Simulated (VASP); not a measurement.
Here is a VASP 6.6.1 calculation.

Contents of INCAR:

```
SYSTEM = LiH20ClO10
ALGO = Normal
EDIFF = 1E-6
ENCUT = 650
GGA = PE
GGA_COMPAT = .FALSE.
ISIF = 2
ISMEAR = -1
IVDW = 12
LASPH = .TRUE.
LCHARG = .FALSE.
LREAL = Auto
LWAVE = .FALSE.
NBANDS = 67
NELM = 120
PREC = Accurate
SIGMA = 0.05
```

Contents of KPOINTS:

```
k-points
0
G
  1 1 1
  0 0 0
```

The input POSCAR:

```
LiH20ClO10
1.0
    7.0067960000      0.0000000000      0.0000000000
    0.0000000000      7.0067960000      0.0000000000
    0.0000000000      0.0000000000      7.0067960000
O H Li Cl
10 20 1 1
Direct
    0.1021151465      0.0181538038      0.3893220239
    0.9082182498      0.3558259724      0.4928929000
    0.1697780269      0.8930615363      0.7958701809
    0.6487701369      0.6521525673      0.7815555070
    0.7022610620      0.8111410693      0.4313098312
    0.2062140813      0.4556005341      0.7376409988
    0.3851118257      0.3546699519      0.0668636564
    0.5341528425      0.8511308164      1.0862454109
    0.7859512393      0.1873181408      0.9905954162
    0.2307759495      0.6284470106      0.2854799826
    0.2470886836      0.0383627552      0.3911773655
    0.0561312189      0.1379517828      0.4270282737
    0.7946570729      0.3058459244      0.5577870399
    1.0046103811      0.3858111468      0.5950508620
    0.2505852889      0.9706148145      0.7119231101
    0.2011475716      0.9360769173      0.9194644742
    0.6667241347      0.6856343470      0.6412345957
    0.5909405668      0.5266173013      0.7802853116
    0.6656394734      0.9417571169      0.4658905440
    0.6363536201      0.7710514192      0.3197181708
    0.2230691460      0.5981478553      0.7533400430
    0.3031485432      0.4175660316      0.6439319769
    0.4949480476      0.2825685235      0.0300565337
    0.2992665977      0.3651454959     -0.0392618823
    0.5737715212      0.9806907465      1.0662933529
    0.5612122859      0.7823975466      0.9601249986
    0.8914488163      0.1992922300      1.0797945309
    0.8435952752      0.0917252336      0.8960728984
    0.3033911648      0.7234119560      0.2151197209
    0.2738198743      0.5032970847      0.2463180033
    0.9949055174      0.7490013981      0.3906493068
    0.4871270692      0.1681795788      0.5607984020
```

Potentials or basis: VASP PAW PBE potentials, release 64 (O, H, Li_sv, Cl).

Command:

```console
$ cat potpaw_PBE.64/O/POTCAR potpaw_PBE.64/H/POTCAR potpaw_PBE.64/Li_sv/POTCAR potpaw_PBE.64/Cl/POTCAR > POTCAR
$ mpirun -np 1 vasp_gam > vasp.out
```

Predict the largest force.

3.672 eV/Å.

Estimate the dispersion energy per atom.

-0.041 eV.

Predict the band gap on the k mesh.

4.36 eV.

Estimate the pressure.

-0.4 GPa.

Forces in eV/Å, atoms in the order of the input:
```
O    2.604 -2.360 -1.061
O    0.748  0.157  0.360
O   -0.533 -0.617 -1.399
O    0.119  0.155 -0.956
O    2.001 -0.555  1.619
O   -0.106  1.459  0.000
O   -0.232  0.228  1.521
O   -0.628 -1.285 -0.626
O    0.836 -1.587 -1.443
O   -1.164  0.961  0.906
H   -1.492 -0.148  0.092
H   -1.391  2.264  0.684
H   -0.096  0.065 -0.119
H   -0.547  0.046 -0.241
H    0.116  0.059 -0.074
H    0.535  0.346  1.542
H   -0.215  0.104  0.935
H    0.014 -0.284  0.156
H   -0.511  0.266 -0.151
H   -1.003  0.122 -1.532
H   -0.363 -0.955 -0.089
H    0.212 -0.310 -0.017
H    0.777 -0.367 -0.286
H   -0.416  0.094 -1.216
H    0.439  0.753 -0.045
H    0.047  0.327  0.701
H   -0.050  0.225  0.424
H   -0.925  1.261  1.040
H    0.552 -0.078 -0.304
H    0.549 -0.534 -0.547
Li   0.025  0.197  0.047
Cl   0.101 -0.010  0.080
```

Caveat: the k points lie up to 0.90 Å⁻¹ apart; the atoms stand as in a frame of molecular dynamics.

Time and hardware: the PBE+D3(BJ) single point behind this (32 atoms in its input) took 66 s of wall time on one MPI rank of Intel Xeon (Emerald Rapids). The host was shared with other jobs.
